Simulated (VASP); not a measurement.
A run of VASP 6.6.1 is set up as follows.

The input INCAR:

```
SYSTEM = Be2WN3
PREC     = Accurate       ! precision mode
ENCUT    = 600            ! plane-wave cutoff, eV
EDIFF    = 1E-6           ! SCF threshold, eV
ISMEAR   = 0              ! smearing method
SIGMA    = 0.15           ! smearing width, eV
LREAL    = .False.        ! projectors in reciprocal space
LASPH    = .True.         ! aspherical terms in the spheres
NELM     = 120            ! most SCF steps
ALGO     = Normal         ! electronic algorithm
ISIF     = 2              ! what is computed and relaxed
LWAVE    = .False.        ! write WAVECAR
LCHARG   = .True.         ! write CHGCAR
GGA      = PE             ! functional
LELF     = .True.         ! ELF
LVHAR    = .True.       
NBANDS   = 26             ! bands
GGA_COMPAT= .False.
```

The input KPOINTS:

```
regular mesh
0
Gamma
  4 4 4
  0 0 0
```

Contents of POSCAR:

```
Be2WN3
1.0
   -2.5779477244      1.9845959256      3.4396297180
    2.5779477244     -1.9845959256      3.4396297180
    2.5779477244      1.9845959256     -3.4396297180
Be W N
2 1 3
Direct
    0.0000000000      0.0000000000      0.0000000000
    0.5000000000      0.0000000000      0.5000000000
    0.5000000000      0.5000000000      0.0000000000
    0.2207768761      0.2207768761      0.0000000000
    0.7792231239      0.7792231239      0.0000000000
    0.0000000000      0.5000000000      0.5000000000
```

Potentials or basis: VASP PAW PBE potentials, release 64 (Be, W_sv, N).

Launch:

```console
$ cat potpaw_PBE.64/Be/POTCAR potpaw_PBE.64/W_sv/POTCAR potpaw_PBE.64/N/POTCAR > POTCAR
$ mpirun -np 1 vasp_std > vasp.out
```

(1) What does it give for the band gap on the k mesh?

(2) What does it give for the largest force?

## Answers

(1) zero (an odd number of electrons rules out a gap without spin polarisation).

(2) 0.120 eV/Å.

Caveat: the k points lie up to 0.46 Å⁻¹ apart, too coarse for converged energies and pressures of a metal; spin-orbit coupling is left out, which moves the levels of the heavy elements; an odd number of electrons without spin polarisation forces a metal; a magnetic or distorted state may lie lower.

Run time: the PBE single point behind this (6 atoms in its input) needed 79 s of wall time on one MPI rank of Intel Xeon 8481C. The host was shared with other jobs, which can slow a run.
